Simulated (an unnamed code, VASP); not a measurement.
## One calculation of CoW3, two programs

The input INCAR:

```
PREC = Accurate
ENCUT = 520
EDIFF = 1E-7
ISMEAR = 0
SIGMA = 0.15
LREAL = F
LASPH = T
NELM = 60
ALGO = Fast
ISIF = 2
LWAVE = F
LCHARG = F
GGA = PE
NBANDS = 34
```

The input KPOINTS:

```
regular mesh
0
Gamma
  12 12 12
```

File POSCAR:

```
CoW3
1.0
    3.8017272066      0.0000000000      0.0000000000
    0.0000000000      3.8017272066      0.0000000000
    0.0000000000      0.0000000000      3.8992073914
Co W
1 3
Direct
    0.0000000000      0.0000000000      0.0000000000
    0.0000000000      0.5000000000      0.5000000000
    0.5000000000      0.0000000000      0.5000000000
    0.5000000000      0.5000000000      0.0000000000
```

Input for the unnamed code:

```yaml
crystal:
  lattice:
    - [3.8017272066, 0.0, 0.0]
    - [0.0, 3.8017272066, 0.0]
    - [0.0, 0.0, 3.8992073914]
  atoms:
    - { symbol: Co, position: [0.0, 0.0, 0.0] }
    - { symbol: W, position: [0.0, 0.5, 0.5] }
    - { symbol: W, position: [0.5, 0.0, 0.5] }
    - { symbol: W, position: [0.5, 0.5, 0.0] }
basis:
  ecutwfc: 420
kpoints:
  mp_grid: { grid: [12, 12, 12] }
hamiltonian:
  xc: pbe
scf:
  occupations: { method: gaussian, width: 0.15 }
output:
  forces: true
  stress: true
  eigenvalues: true
```

Change from the starting cell: strain -0.025 along x and y, +0.000 along z, atoms carried along.

Alike in both runs: task single point; functional PBE; k mesh 12 × 12 × 12; occupations gaussian, width 0.15 eV; no spin polarisation.

|  | VASP | unnamed code |
| --- | --- | --- |
| version | VASP 6.6.1 | unnamed code |
| potentials or method | VASP PAW PBE potentials, release 64 (Co, W_sv) | scalar-relativistic, plane waves, PAW |
| plane-wave cutoff (eV) | 520 | 420 |
| valence electrons in the cell | 51 | 59 |

```tsv
	VASP	unnamed code	unnamed code less VASP
gap on the k mesh at the Fermi level (eV)	none	none	-
pressure (GPa)	16.2	15.6	-0.63
traceless stress, the component that is largest in VASP (GPa)	-0.82	-0.86	-0.044
```

A gap of «none» marks a metal or a gap that the smearing closes. VASP's potentials hold 51 valence electrons a cell and the unnamed code's 59, so a difference there can come from the potentials and not from the codes.

Spin-orbit coupling is off throughout.

Run times:

|  | unnamed code | VASP |
| --- | --- | --- |
| wall time | 19 s | not given |
| run on | 2 threads | 1 core |
| processor | Intel Xeon at 2.5 GHz (Skylake/Cascade Lake) | AMD EPYC 7R43 (Zen 3) |
| launch command | `dft run input.yaml --threads 2 --pin off --max-ram 5120MiB --backend cpu --events-out ev --progress --plain --runs-dir out` | `mpirun -np 1 vasp_std > vasp.out` |

Each run was timed once on a shared host, so it is rough. A run may also have computed things that aren't shown. The unnamed code was a development build. These times show the scale of the cost.
